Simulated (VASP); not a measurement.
Input of a VASP 6.6.1 run:

Contents of INCAR:

```
SYSTEM = HfO2
ALGO = Normal ; EDIFF = 1E-6
ENCUT = 600 ; GGA = CA
GGA_COMPAT = .FALSE. ; ISIF = 2
ISMEAR = -1 ; LASPH = .TRUE.
LCHARG = .FALSE. ; LREAL = .FALSE.
LWAVE = .FALSE. ; NBANDS = 18
NELM = 120 ; PREC = Accurate
SIGMA = 0.08
```

KPOINTS

```
k-points
0
G
  12 12 12
  0 0 0
```

The input POSCAR:

```
HfO2
1.0
    0.0000000000      2.3211590220      2.3211590220
    2.3211590220      0.0000000000      2.3211590220
    2.3211590220      2.3211590220      0.0000000000
Hf O
1 2
Direct
    0.0000000000      0.0000000000      0.0000000000
    0.2500000000      0.2500000000      0.2500000000
    0.7500000000      0.7500000000      0.7500000000
```

Potentials or basis: VASP PAW LDA potentials, release 64 (Hf_pv, O).

Launch:

```bash
$ cat potpaw_LDA.64/Hf_pv/POTCAR potpaw_LDA.64/O/POTCAR > POTCAR
$ mpirun -np 1 vasp_std > vasp.out
```

Estimate the pressure.

95.7 GPa.

Predict the band gap on the k mesh.

4.18 eV (least direct gap 4.29 eV).

Caveat: the cell stands under pressure; spin-orbit coupling is left out, which moves the levels of the heavy elements. A k mesh can miss the band edges.

The LDA single point behind this (3 atoms in its input) took 30 s on one MPI rank of Intel Xeon 8481C. The host was shared with other jobs.
